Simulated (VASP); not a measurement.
Set up this calculation in VASP 6.6.1, as the native input.

| Item | Value |
| --- | --- |
| Task | single point |
| Functional | r2SCAN |
| Potentials or basis | VASP PAW PBE potentials, release 64 (Zr_sv, C) |
| Cutoff | 520 eV |
| k mesh | 16 × 16 × 16 |
| Occupations | gaussian, width 0.1 eV |
| Spin | no spin polarisation |
| Dipole correction | no |
| Further INCAR settings | ALGO = Normal; EDIFF = 1e-06; NBANDS = 15 |

The system is ZrC.

```
Zr C
1.0
     0.00000    2.30778    2.30778
     2.30778    0.00000    2.30778
     2.30778    2.30778    0.00000
Zr C
1 1
Direct
  0.50000 0.50000 0.50000
  0.00000 0.00000 0.00000
```

One way to write it, as run:

POSCAR

```
ZrC
1.0
    0.0000000000      2.3077821937      2.3077821937
    2.3077821937      0.0000000000      2.3077821937
    2.3077821937      2.3077821937      0.0000000000
Zr C
1 1
Direct
    0.5000000000      0.5000000000      0.5000000000
    0.0000000000      0.0000000000      0.0000000000
```

INCAR.step1

```
PREC = Accurate ; ENCUT = 520
ISMEAR = 0 ; SIGMA = 0.1
LREAL = False ; LASPH = True
NELM = 80 ; NBANDS = 15
GGA = PE ; ALGO = Normal
EDIFF = 1E-4 ; LWAVE = True
LCHARG = False
```

INCAR.step2

```
PREC = Accurate ; ENCUT = 520
EDIFF = 1E-6 ; ISMEAR = 0
SIGMA = 0.1 ; LREAL = False
LASPH = True ; NELM = 80
ALGO = Normal ; ISIF = 2
LWAVE = False ; LCHARG = False
METAGGA = R2SCAN ; LMIXTAU = True
NBANDS = 15 ; ISTART = 1
```

KPOINTS

```
Automatic mesh
0
Gamma
  16 16 16
```

Potentials or basis: VASP PAW PBE potentials, release 64 (Zr_sv, C).

Command:

```sh
$ cat potpaw_PBE.64/Zr_sv/POTCAR potpaw_PBE.64/C/POTCAR > POTCAR
$ cp INCAR.step1 INCAR
$ mpirun -np 1 vasp_std > vasp.out
$ cp INCAR.step2 INCAR
$ mpirun -np 1 vasp_std > vasp.out
```

Results of the run:

- Pressure: 16.3 GPa
- Band gap on the k mesh: zero (bands 8 and 9 overlap by 1.34 eV)

Caveat: the cell stands under pressure; the PAW data sets were made with another functional, which shifts forces and pressure a little.

Run time: 50 s on 1 thread of Intel Xeon 8481C, with other jobs on the host, peak memory 0.19 GiB.
